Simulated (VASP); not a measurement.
Runs of VASP 6.6.1 on BaTe. It takes space group Pm-3m (No. 221, cubic). The conventional cell has a = 4.245 Å, b = 4.245 Å, c = 4.245 Å, α = 90.00°, β = 90.00°, γ = 90.00°. Within 4.8 Å of Ba (site symmetry m-3m) lie 8 Te at 3.68 Å and 6 Ba at 4.24 Å. Within 4.8 Å of Te (site symmetry m-3m) lie 8 Ba at 3.68 Å and 6 Te at 4.24 Å. 

```csv
level,k mesh,cutoff (eV),smearing,grid for exact exchange (PRECFOCK),share of exact exchange,screening parameter,gap on the mesh (eV),pressure (GPa)
PBE-based global hybrid with 40 % exact exchange,4 × 4 × 4,400,gaussian 0.01 eV,Normal,0.4,-,3.00,(a)
HSE06,4 × 4 × 4,400,methfessel-paxton 0.5 eV,Normal,0.25,0.2079 1/Å,1.43,-0.1
r2SCAN,4 × 4 × 4,550,methfessel-paxton 0.2 eV,-,-,-,1.09,0.6
PBE0,4 × 4 × 4,400,gaussian 0.01 eV,Normal,0.25,-,(b),-0.1
PBE,2 × 2 × 2,500,gaussian 0.01 eV,-,-,-,0.51,3.2
HSE06,4 × 4 × 4,400,gaussian 0.01 eV,Normal,0.25,0.2079 1/Å,1.44,0.0
```

Alike in all rows: task single point; potentials or basis VASP PAW PBE potentials, release 64 (Ba_sv, Te); no spin polarisation; cell as given.

Task: Estimate the missing entries.

Result: (a) -0.5; (b) 2.12.

Caveats: some runs use coarse meshes; the structure was generated, so it needn't be the stable form of BaTe; spin-orbit coupling is left out, which moves the levels of the heavy elements; the PAW data sets were made with another functional, which shifts forces and pressure a little (at least some runs); semilocal functionals underestimate gaps, and a narrow one can read as zero (at least some runs).

A k mesh can miss the band edges, and the runs leave out spin-orbit coupling on Ba, Te.

Time and hardware: 6 timed runs behind this (inputs of 2 atoms) took 6.8 s to 7.5 min of wall time each (median 5.7 min), on one MPI rank of Intel Xeon Platinum 8259CL (Skylake/Cascade Lake) or Intel Xeon Platinum 8488C (Sapphire Rapids). For example: PBE single point, 6.8 s; r2SCAN single point, 36 s; PBE0 single point, 5.4 min; HSE06 single point (2 runs), 6.3 to 7.5 min each. Launch command: `mpirun -np 1 vasp_std > vasp.out`. Each time covers all that its run computed. The hosts were shared with other jobs, which can slow a run.
